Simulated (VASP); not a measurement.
# Nb (Pm-3m) in VASP: a series of runs

Runs on Nb. Level: r2SCAN. Tasks: single point, relaxation of cell and atoms.

All numbers are computed with VASP 6.6.1; they aren't measurements. Logs are shortened: lines on timing, memory, paths and dates and some standing lists are left out, and cuts for length are marked.

### 1 The cell of the first run

Symmetry: Pm-3m, No. 221, cubic system. The conventional cell has a = 2.674 Å, b = 2.674 Å, c = 2.674 Å, α = 90.00°, β = 90.00°, γ = 90.00°. Within 3.5 Å of Nb (site symmetry m-3m) lie 6 Nb at 2.67 Å.

This isn't the form of Nb at room conditions, which is bcc.

### 2 Single point, r2SCAN

Input file POSCAR:

```
Nb
1.0
    2.6738804170      0.0000000000      0.0000000000
    0.0000000000      2.6738804170      0.0000000000
    0.0000000000      0.0000000000      2.6738804170
Nb
1
Direct
    0.0000000000      0.0000000000      0.0000000000
```

Input file INCAR.step1:

```
  PREC = Accurate
  ENCUT = 520
  ISMEAR = 0
  SIGMA = 0.1
  LREAL = False
  LASPH = True
  NELM = 80
  NBANDS = 12
  GGA = PE
  ALGO = Normal
  EDIFF = 1E-4
  LWAVE = True
  LCHARG = False
```

Input file INCAR.step2:

```
  PREC = Accurate
  ENCUT = 520
  EDIFF = 1E-7
  ISMEAR = 0
  SIGMA = 0.1
  LREAL = False
  LASPH = True
  NELM = 80
  ALGO = Normal
  ISIF = 2
  LWAVE = False
  LCHARG = False
  METAGGA = R2SCAN
  LMIXTAU = True
  NBANDS = 12
  ISTART = 1
```

Input file KPOINTS:

```
Automatic mesh
0
Gamma
  6 6 6
```

Potentials or basis: VASP PAW PBE potentials, release 64 (Nb_sv).

Command:

```console
$ cat potpaw_PBE.64/Nb_sv/POTCAR > POTCAR
$ cp INCAR.step1 INCAR
$ mpirun -np 1 vasp_std > vasp.out
$ cp INCAR.step2 INCAR
$ mpirun -np 1 vasp_std > vasp.out
```

OUTCAR:

```text
PREC = Accurate
   ENCUT = 520
   EDIFF = 1E-7
   ISMEAR = 0
   LREAL = False
   LASPH = True
   NELM = 80
   ISIF = 2
   METAGGA = R2SCAN
   ISTART = 1

 ion  position               nearest neighbor table
   1  0.000  0.000  0.000-

  LATTYP: Found a simple cubic cell.
 ALAT       =     2.6738804170

  Lattice vectors:

 A1 = (   2.6738804170,   0.0000000000,   0.0000000000)
 A2 = (   0.0000000000,   2.6738804170,   0.0000000000)
 A3 = (   0.0000000000,   0.0000000000,   2.6738804170)

Analysis of symmetry for initial positions (statically):
=====================================================================
 Subroutine PRICEL returns:
 Original cell was already a primitive cell.

 Routine SETGRP: Setting up the symmetry group for a
 simple cubic supercell.

 Subroutine GETGRP returns: Found 48 space group operations
 (whereof 48 operations were pure point group operations)
 out of a pool of 48 trial point group operations.

The static configuration has the point symmetry O_h .

Analysis of symmetry for dynamics (positions and initial velocities):
=====================================================================
 Subroutine PRICEL returns:
 Original cell was already a primitive cell.

 Routine SETGRP: Setting up the symmetry group for a
 simple cubic supercell.

 Subroutine GETGRP returns: Found 48 space group operations
 (whereof 48 operations were pure point group operations)
 out of a pool of 48 trial point group operations.

The dynamic configuration has the point symmetry O_h .

 Subroutine INISYM returns: Found 48 space group operations
 (whereof 48 operations are pure point group operations),
 and found     1 'primitive' translations

----------------------------------------------------------------------------------------

                                     Primitive cell

  volume of cell :      19.1173

  direct lattice vectors                    reciprocal lattice vectors
     2.673880417  0.000000000  0.000000000     0.373988303  0.000000000  0.000000000
     0.000000000  2.673880417  0.000000000     0.000000000  0.373988303  0.000000000
     0.000000000  0.000000000  2.673880417     0.000000000  0.000000000  0.373988303

  length of vectors
     2.673880417  2.673880417  2.673880417     0.373988303  0.373988303  0.373988303

  position of ions in fractional coordinates (direct lattice)
     0.000000000  0.000000000  0.000000000

  ion indices of the primitive-cell ions
   primitive index   ion index
                 1           1

----------------------------------------------------------------------------------------

 KPOINTS: Automatic mesh

Automatic generation of k-mesh.
 Grid dimensions read from file:
 generate k-points for:    6    6    6

 Generating k-lattice:

  Cartesian coordinates                     Fractional coordinates (reciprocal lattice)
     0.062331384  0.000000000  0.000000000     0.166666667  0.000000000  0.000000000
     0.000000000  0.062331384  0.000000000     0.000000000  0.166666667  0.000000000
     0.000000000  0.000000000  0.062331384     0.000000000  0.000000000  0.166666667

  Length of vectors
     0.062331384  0.062331384  0.062331384

  Shift w.r.t. Gamma in fractional coordinates (k-lattice)
     0.000000000  0.000000000  0.000000000

 Subroutine IBZKPT returns following result:
 ===========================================

 Found     20 irreducible k-points:

 Following reciprocal coordinates:
            Coordinates               Weight
  0.000000  0.000000  0.000000      1.000000
  0.166667  0.000000  0.000000      6.000000
  0.333333  0.000000  0.000000      6.000000
  0.500000  0.000000  0.000000      3.000000
  0.166667  0.166667  0.000000     12.000000
  0.333333  0.166667  0.000000     24.000000
[... 12 lines left out ...]
  0.500000  0.500000  0.333333      6.000000
  0.500000  0.500000  0.500000      1.000000
   k-points           NKPTS =     20   k-points in BZ     NKDIM =     20   number of bands    NBANDS=     12
   number of dos      NEDOS =    301   number of ions     NIONS =      1
   total plane-waves  NPLWV =   8000
   dimension x,y,z NGX =    20 NGY =   20 NGZ =   20
   dimension x,y,z NGXF=    40 NGYF=   40 NGZF=   40
   ions per type =               1
   NGX,Y,Z   is equivalent  to a cutoff of  12.43, 12.43, 12.43 a.u.
   NGXF,Y,Z  is equivalent  to a cutoff of  24.87, 24.87, 24.87 a.u.
 SYSTEM =  unknown system
   PREC   = accura    normal or accurate (medium, high low for compatibility)
   ISTART =      1    job   : 0-new  1-cont  2-samecut
   ICHARG =      0    charge: 1-file 2-atom 10-const
   ISPIN  =      1    spin polarized calculation?
   LNONCOLLINEAR =      F non collinear calculations
   LSORBIT =      F    spin-orbit coupling
   LASPH  =      T    aspherical Exc in radial PAW
   ENCUT  =  520.0 eV  38.22 Ry    6.18 a.u.   4.97  4.97  4.97*2*pi/ulx,y,z
   NELM   =     80;   NELMIN=  2; NELMDL=  0     # of ELM steps
   EDIFF  = 0.1E-06   stopping-criterion for ELM
   LREAL  =      F    real-space projection
   EDIFFG = 0.1E-05   stopping-criterion for IOM
   NSW    =      0    number of steps for IOM
   IBRION =     -1    ionic relax: 0-MD 1-quasi-New 2-CG
   NFREE  =      0    steps in history (QN), initial steepest desc. (CG)
   ISIF   =      2    stress and relaxation
   ISYM   =      2    0-nonsym 1-usesym 2-fastsym
   POTIM  = 0.5000    time-step for ionic-motion
   TEBEG  =    0.0;   TEEND  =   0.0 temperature during run
   PSTRESS=    0.0 pullay stress
   NELECT =      13.0000    total number of electrons
   NUPDOWN=      -1.0000    fix difference up-down
   EMIN   =  10.00;   EMAX   =-10.00  energy-range for DOS
   EFERMI =   0.00;   METHOD = LEGACY
   ISMEAR =     0;   SIGMA  =   0.10  broadening in eV -4-tet -1-fermi 0-gaus
   EFERMI_NEDOS =   21; number of points for ismear=-14 and -15
   IALGO  =     38    algorithm
   IMIX   =      4    mixing-type and parameters
     AMIX     =   0.40;   BMIX     =  1.00
     AMIX_MAG =   1.60;   BMIX_MAG =  1.00
  volume/ion in A,a.u.               =      19.12       129.01
  Fermi-wavevector in a.u.,A,eV,Ry     =   1.439618  2.720484 28.198078  2.072500
  Thomas-Fermi vector in A             =   2.558454
   LORBIT       =      0    0 simple, 1 ext, 2 COOP (PROOUT), +10 PAW based schemes
   METAGGA = R2SCAN    functional components
   LHFCALC =     F    Hartree Fock is set to
   AEXX    =    0.0000 exact exchange contribution
   IVDW    =     0    specifies the selected vdW correction
   LEPSILON=     F    determine dielectric tensor
   LRPA    =     F    only Hartree local field effects (RPA)
 non-spin polarized calculation
 Gauss-broadening in eV      SIGMA  =   0.10
  energy-cutoff  :      520.00
  volume of cell :       19.12
 maximum number of plane-waves:       536
 NGX is ok and might be reduce to    20

 number of electron      12.9999999 magnetization

 Free energy of the ion-electron system (eV)
  ---------------------------------------------------
  ext. energy  EPLUGINS =         0.00000000
  ---------------------------------------------------
  free energy    TOTEN  =       -23.79753138 eV

  energy without entropy =      -23.78735597  energy(sigma->0) =      -23.79244367

 E-fermi :  10.3715     XC(G=0): -13.1076

 val. band max:       10.2711921528   @ k =   0.3333   0.1667   0.1667
 cond. band min:      10.3727009135   @ k =   0.5000   0.3333   0.1667
 fundamental gap:      0.1015087606
 Fermi energy:        10.3715406572

 k-point     1 :       0.0000    0.0000    0.0000
  band No.  band energies     occupation
      1     -45.9312      2.00000
      2     -20.3367      2.00000
      3     -20.3367      2.00000
      4     -20.3367      2.00000
      5       4.4371      2.00000
      6       7.2512      2.00000
      7       7.2512      2.00000
      8      16.2987      0.00000
      9      16.2987      0.00000
     10      16.2987      0.00000
     11      26.5161      0.00000
     12      26.5161      0.00000

 k-point     2 :       0.1667    0.0000    0.0000
  band No.  band energies     occupation
      1     -45.8709      2.00000
      2     -20.8168      2.00000
      3     -20.2962      2.00000
      4     -20.2962      2.00000
      5       5.2249      2.00000
      6       7.4776      2.00000
      7       8.2586      2.00000
      8      15.1312      0.00000
      9      15.1312      0.00000
     10      16.3868      0.00000
     11      23.4645      0.00000
     12      28.1199      0.00000

 k-point     3 :       0.3333    0.0000    0.0000
  band No.  band energies     occupation
      1     -45.7477      2.00000
      2     -21.7077      2.00000
      3     -20.2142      2.00000
      4     -20.2142      2.00000
      5       6.7890      2.00000
      6       7.9756      2.00000
      7      10.3985      0.70286
      8      13.3996      0.00000
      9      13.3996      0.00000
     10      16.5686      0.00000
     11      20.8184      0.00000
     12      26.0231      0.00000
[... 226 lines left out ...]
 k-point    19 :       0.5000    0.5000    0.3333
  band No.  band energies     occupation
      1     -45.2788      2.00000
      2     -21.6753      2.00000
      3     -21.6753      2.00000
      4     -21.2382      2.00000
      5       7.2232      2.00000
      6       8.6683      2.00000
      7       8.6683      2.00000
      8      15.1211      0.00000
      9      18.6830      0.00000
     10      19.5781      0.00000
     11      22.7847      0.00000
     12      22.7847      0.00000

 k-point    20 :       0.5000    0.5000    0.5000
  band No.  band energies     occupation
      1     -45.2208      2.00000
      2     -21.6140      2.00000
      3     -21.6140      2.00000
      4     -21.6140      2.00000
      5       7.7929      2.00000
      6       7.7929      2.00000
      7       7.7929      2.00000
      8      18.0316      0.00000
      9      18.7467      0.00000
     10      18.7467      0.00000
     11      24.1589      0.00000
     12      24.1589      0.00000

------------------------ aborting loop because EDIFF is reached ----------------------------------------

  FORCE on cell =-STRESS in cart. coord.  units (eV):
  Direction    XX          YY          ZZ          XY          YZ          ZX
  --------------------------------------------------------------------------------------
  -------------------------------------------------------------------------------------
  Total        1.1363820      1.1363820      1.1363820     -0.0000000      0.0000000      0.0000000
  in kB       95.2377184     95.2377184     95.2377184     -0.0000000      0.0000000      0.0000000
  external PRESSURE =      95.2377184 kB  Pullay stress =       0.0000000 kB

 VOLUME and BASIS-vectors are now :
 -----------------------------------------------------------------------------
  energy-cutoff  :      520.00
  volume of cell :       19.12
      direct lattice vectors                 reciprocal lattice vectors
     2.673880417  0.000000000  0.000000000     0.373988303  0.000000000  0.000000000
     0.000000000  2.673880417  0.000000000     0.000000000  0.373988303  0.000000000
     0.000000000  0.000000000  2.673880417     0.000000000  0.000000000  0.373988303

 POSITION                                       TOTAL-FORCE (eV/Angst)
 -----------------------------------------------------------------------------------
      0.00000      0.00000      0.00000         0.000000      0.000000      0.000000
 -----------------------------------------------------------------------------------
    total drift:                               -0.000000     -0.000000     -0.000000

  FREE ENERGIE OF THE ION-ELECTRON SYSTEM (eV)
  ---------------------------------------------------
  free  energy   TOTEN  =       -23.7975313811 eV

  energy  without entropy=      -23.7873559650  energy(sigma->0) =      -23.79244367
```

It took 9.5 s on 1 thread of AMD EPYC 9R45 (Zen 5), shared host; peak memory 0.09 GiB.

Results:

```
Free energy            : -23.7975 eV
Pressure               : 9.5 GPa
Band gap on the k mesh : zero (an odd number of electrons rules out a gap without spin polarisation)
```

Caveat: the k points lie up to 0.39 Å⁻¹ apart, too coarse for converged energies and pressures of a metal; the PAW data sets were made with another functional, which shifts forces and pressure a little.

### 3 Single point, r2SCAN

This run uses another cell than the first one, of 20.32 Å³/atom.

Input file POSCAR:

```
Nb
1.0
    2.7289125946      0.0000000000      0.0000000000
    0.0000000000      2.7289125946      0.0000000000
    0.0000000000      0.0000000000      2.7289125946
Nb
1
Direct
    0.0000000000      0.0000000000      0.0000000000
```

Input file INCAR.step1:

```
ALGO = Normal
EDIFF = 1E-4
ENCUT = 520
GGA = PE
ISMEAR = 0
LASPH = T
LCHARG = F
LREAL = F
LWAVE = T
NBANDS = 12
NELM = 60
PREC = Accurate
SIGMA = 0.1
```

Input file INCAR.step2:

```
ALGO = Normal
EDIFF = 1E-7
ENCUT = 520
ISIF = 2
ISMEAR = 0
ISTART = 1
LASPH = T
LCHARG = F
LMIXTAU = T
LREAL = F
LWAVE = F
METAGGA = R2SCAN
NBANDS = 12
NELM = 60
PREC = Accurate
SIGMA = 0.1
```

Input file KPOINTS:

```
k-points
0
Gamma
  6 6 6
```

Potentials or basis: VASP PAW PBE potentials, release 64 (Nb_sv).

Command:

```console
$ cat potpaw_PBE.64/Nb_sv/POTCAR > POTCAR
$ cp INCAR.step1 INCAR
$ mpirun -np 1 vasp_std > vasp.out
$ cp INCAR.step2 INCAR
$ mpirun -np 1 vasp_std > vasp.out
```

Wall time 9.5 s (1 thread of AMD EPYC 9R45 (Zen 5), shared host); peak memory 0.09 GiB.

It converged, with:

* Free energy: -23.8316 eV
* Pressure: -0.2 GPa
* Band gap on the k mesh: zero (an odd number of electrons rules out a gap without spin polarisation)

Levels at points of the mesh, in eV from the Fermi level:
```
           k point  band 3  band 4  band 5  band 6  band 7  band 8  band 9  band 10  band 11  band 12
(0.00, 0.00, 0.00)  -30.83  -30.83   -5.76   -2.83   -2.83    5.59    5.59     5.59    15.63    15.63
(0.50, 0.00, 0.00)  -30.70  -30.70   -2.48   -1.90    0.51    2.30    2.30     5.91    10.17    14.19
(0.50, 0.50, 0.00)  -32.12  -30.57   -3.96   -0.98    2.99    2.99    6.11     6.11     7.57    14.47
(0.50, 0.50, 0.50)  -31.92  -31.92   -2.25   -2.25   -2.25    7.80    7.80     7.80    12.90    12.90
```

Caveat: the k points lie up to 0.38 Å⁻¹ apart, too coarse for converged energies and pressures of a metal; the PAW data sets were made with another functional, which shifts forces and pressure a little.

(Part 1 of 2 ends here.)

The gap in the log of VASP goes by the Fermi energy; the results here count the filled bands.